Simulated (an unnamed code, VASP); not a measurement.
## One calculation of CO2, two programs

```
O C
1.0
    -1.97473    1.97473    2.95378
     1.97473   -1.97473    2.95378
     1.97473    1.97473   -2.95378
O C
4 2
Direct
  0.87500 0.95980 0.58480
  0.37500 0.29020 0.41520
  0.04020 0.62500 0.91520
  0.70980 0.12500 0.08480
  0.00000 0.00000 0.00000
  0.75000 0.25000 0.50000
```

Alike in both runs: functional PBEsol; k mesh 8 × 8 × 8; occupations fermi-dirac, width 0.05 eV; no spin polarisation.

|  | VASP | unnamed code |
| --- | --- | --- |
| version | VASP 6.6.1 | unnamed code |
| potentials or method | VASP PAW PBE potentials, release 64 (O_h, C_h) | unnamed-code PAW |
| plane-wave cutoff (eV) | 1340 | 420 |
| valence electrons in the cell | 32 | 32 |
| task | single point | band structure |

The unnamed code gave:

* gap on the k mesh at the Fermi level (eV): 7.62
* least direct gap on the mesh (eV): 8.03
* pressure (GPa): -1.6
* traceless stress, the component that is largest in VASP (GPa): 0.97
* rms of the force components (eV/Å): 0.018

Q: Estimate VASP's values.

A: gap on the k mesh at the Fermi level (eV): 7.60; least direct gap on the mesh (eV): 8.02; pressure (GPa): -1.6; traceless stress, the component that is largest in VASP (GPa): 0.87; rms of the force components (eV/Å): 0.006.

VASP's potentials were made for PBE, not for PBEsol. Atom by atom the forces differ by 0.012 eV/Å (rms over components).

Noted on the unnamed code's run: Pulay correction over one GPa.

Time and hardware:

- unnamed code: 4 s of wall time on 2 threads of an Intel Xeon 6975P-C (Granite Rapids), started by `dft run input.yaml --threads 2 --pin off --max-ram 5632MiB --backend cpu --events-out ev --progress --plain --runs-dir out`.

Each run was timed once on a shared host, so it is rough. A run may also have computed things that aren't shown. The unnamed code was a development build. These times show the scale of the cost.
